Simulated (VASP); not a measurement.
# Co in VASP: further runs, part 2 of 2

VASP 6.6.1. Earlier steps stand in the parts before.

**3. Single point, PBE, collinear spin, ferromagnetic start**

INCAR reads:

```
PREC = Accurate
ENCUT = 520
EDIFF = 1E-7
ISMEAR = -1
SIGMA = 0.1
LREAL = False
LASPH = True
NELM = 150
ALGO = Normal
ISIF = 2
LWAVE = False
LCHARG = False
ISPIN = 2
MAGMOM = 1.7 1.7 1.7 1.7 1.7 1.7 1.7
LORBIT = 11
LMAXMIX = 4
LDIPOL = True
IDIPOL = 3
DIPOL = 0.5 0.5 0.500
GGA = PE
NBANDS = 44
```

KPOINTS reads:

```
regular mesh
0
Gamma
  15 15 1
```

POSCAR reads:

```
Co
1.0
    2.4930397862      0.0000000000      0.0000000000
   -1.2465198931      2.1590357875      0.0000000000
    0.0000000000      0.0000000000     28.1108000000
Co
7
Direct
    0.0000000000      0.0000000000      0.2845883337
    0.3333333340      0.6666666660      0.3563922225
    0.0000000000      0.0000000000      0.4281961112
    0.3333333340      0.6666666660      0.5000000000
    0.0000000000      0.0000000000      0.5718038888
    0.3333333340      0.6666666660      0.6436077775
    0.0000000000      0.0000000000      0.7154116663
```

Potentials or basis: VASP PAW PBE potentials, release 64 (Co).

Launch:

```bash
cat potpaw_PBE.64/Co/POTCAR > POTCAR
mpirun -np 1 vasp_std > vasp.out
```

OUTCAR:

```text
PREC = Accurate
   ENCUT = 520
   EDIFF = 1E-7
   ISMEAR = -1
   LREAL = False
   LASPH = True
   NELM = 150
   ISIF = 2
   ISPIN = 2
   LORBIT = 11
   GGA = PE

 ion  position               nearest neighbor table
   1  0.000  0.000  0.285-   2 2.48   2 2.48   2 2.48
   2  0.333  0.667  0.356-   3 2.48   3 2.48   1 2.48   1 2.48   3 2.48   1 2.48
   3  0.000  0.000  0.428-   2 2.48   2 2.48   4 2.48   4 2.48   2 2.48   4 2.48
   4  0.333  0.667  0.500-   3 2.48   5 2.48   3 2.48   5 2.48   3 2.48   5 2.48
   5  0.000  0.000  0.572-   6 2.48   6 2.48   4 2.48   4 2.48   6 2.48   4 2.48
   6  0.333  0.667  0.644-   5 2.48   5 2.48   7 2.48   7 2.48   5 2.48   7 2.48
   7  0.000  0.000  0.715-   6 2.48   6 2.48   6 2.48

  LATTYP: Found a hexagonal cell.
 ALAT       =     2.4930397862
 C/A-ratio  =    11.2757125480

  Lattice vectors:

 A1 = (   2.4930397862,   0.0000000000,   0.0000000000)
 A2 = (  -1.2465198931,   2.1590357875,   0.0000000000)
 A3 = (   0.0000000000,   0.0000000000,  28.1108000000)

Analysis of symmetry for initial positions (statically):
=====================================================================
 Subroutine PRICEL returns:
 Original cell was already a primitive cell.

 Routine SETGRP: Setting up the symmetry group for a
 hexagonal supercell.

 Subroutine GETGRP returns: Found 12 space group operations
 (whereof 12 operations were pure point group operations)
 out of a pool of 24 trial point group operations.

The static configuration has the point symmetry D_3h.

Analysis of symmetry for dynamics (positions and initial velocities):
=====================================================================
 Subroutine PRICEL returns:
 Original cell was already a primitive cell.

 Routine SETGRP: Setting up the symmetry group for a
 hexagonal supercell.

[... 1290 lines left out ...]
     42       6.9546      0.00000
     43       9.9418      0.00000

 [... further k-points ...]

 spin component 2

 k-point     1 :       0.0000    0.0000    0.0000
  band No.  band energies     occupation
      1      -5.9829      1.00000
      2      -5.4768      1.00000
      3      -4.6449      1.00000
      4      -3.6082      1.00000
      5      -2.5590      1.00000
      6      -1.8121      1.00000
[... 1093 lines left out ...]
     42       7.8044      0.00000
     43      10.6724      0.00000

 [... further k-points ...]

 [bands above 43 left out]

------------------------ aborting loop because EDIFF is reached ----------------------------------------

 vacuum level on the upper side and lower side of the slab       (xc-potential included)         0.003         0.003

  FORCE on cell =-STRESS in cart. coord.  units (eV):
  Direction    XX          YY          ZZ          XY          YZ          ZX
  --------------------------------------------------------------------------------------
  -------------------------------------------------------------------------------------
  Total       -1.9358664     -1.9358664     -1.2885272      0.0000000      0.0000000      0.0000000
  in kB      -20.4985762    -20.4985762    -13.6440067      0.0000000      0.0000000      0.0000000
  external PRESSURE =     -18.2137197 kB  Pullay stress =       0.0000000 kB

 VOLUME and BASIS-vectors are now :
 -----------------------------------------------------------------------------
  energy-cutoff  :      520.00
  volume of cell :      151.31
      direct lattice vectors                 reciprocal lattice vectors
     2.493039786  0.000000000  0.000000000     0.401116743  0.231584860  0.000000000
    -1.246519893  2.159035788  0.000000000     0.000000000  0.463169719  0.000000000
     0.000000000  0.000000000 28.110800000     0.000000000  0.000000000  0.035573516

 POSITION                                       TOTAL-FORCE (eV/Angst)
 -----------------------------------------------------------------------------------
      0.00000      0.00000      8.00001        -0.000000      0.000000      0.324349
      0.00000      1.43936     10.01847        -0.000000      0.000000     -0.377302
      0.00000      0.00000     12.03694         0.000000     -0.000000      0.097377
      0.00000      1.43936     14.05540        -0.000000      0.000000      0.000000
      0.00000      0.00000     16.07386         0.000000     -0.000000     -0.097377
      0.00000      1.43936     18.09233        -0.000000      0.000000      0.377302
      0.00000      0.00000     20.11079        -0.000000      0.000000     -0.324349
 -----------------------------------------------------------------------------------
    total drift:                               -0.000000      0.000000     -0.000000

  FREE ENERGIE OF THE ION-ELECTRON SYSTEM (eV)
  ---------------------------------------------------
  free  energy   TOTEN  =       -47.9141486854 eV

  energy  without entropy=      -47.6872989342  energy(sigma->0) =      -47.80072381

 vacuum level on the upper side and lower side of the slab         7.730         7.730

 total charge

# of ion       s       p       d       tot
------------------------------------------
    1        0.479   0.399   7.227   8.105
    2        0.485   0.518   7.261   8.265
    3        0.488   0.520   7.264   8.272
    4        0.488   0.521   7.261   8.269
    5        0.488   0.520   7.264   8.272
    6        0.485   0.518   7.261   8.265
    7        0.479   0.399   7.227   8.105
--------------------------------------------------
tot          3.393   3.394  50.764  57.552

 magnetization (x)

# of ion       s       p       d       tot
------------------------------------------
    1       -0.009  -0.040   1.804   1.755
    2       -0.015  -0.054   1.738   1.669
    3       -0.014  -0.054   1.691   1.623
    4       -0.014  -0.053   1.706   1.639
    5       -0.014  -0.054   1.691   1.623
    6       -0.015  -0.054   1.738   1.669
    7       -0.009  -0.040   1.804   1.755
--------------------------------------------------
tot         -0.091  -0.348  12.173  11.734
```

stdout:

```text
POSCAR found type information on POSCAR Co
 POSCAR found :  1 types and       7 ions
 scaLAPACK will be used
 LDA part: xc-table for (Slater+PW92), standard interpolation
 POSCAR, INCAR and KPOINTS ok, starting setup
 FFT: planning ... GRIDC
 FFT: planning ... GRID_SOFT
 FFT: planning ... GRID
 WAVECAR not read
 entering main loop
```

Wall time 27 min (1 thread of Intel Xeon (Emerald Rapids), shared host); peak memory 0.48 GiB.

Results:

```yaml
Free_energy: -47.9141 eV
Largest_force: 0.377 eV/Å
Net_moment: 11.59 μB per cell
Site_moments: Co +1.75, +1.67, +1.62, +1.64 (each value once) μB
Valence_electrons_inside_the_program's_atomic_spheres: Co 8.11, 8.27 (each value once)
```

Forces on the atoms (eV/Å):
```
Co   0.000  0.000  0.324
Co   0.000  0.000 -0.377
Co   0.000  0.000  0.097
Co   0.000  0.000  0.000
Co   0.000  0.000 -0.097
Co   0.000  0.000  0.377
Co   0.000  0.000 -0.324
```
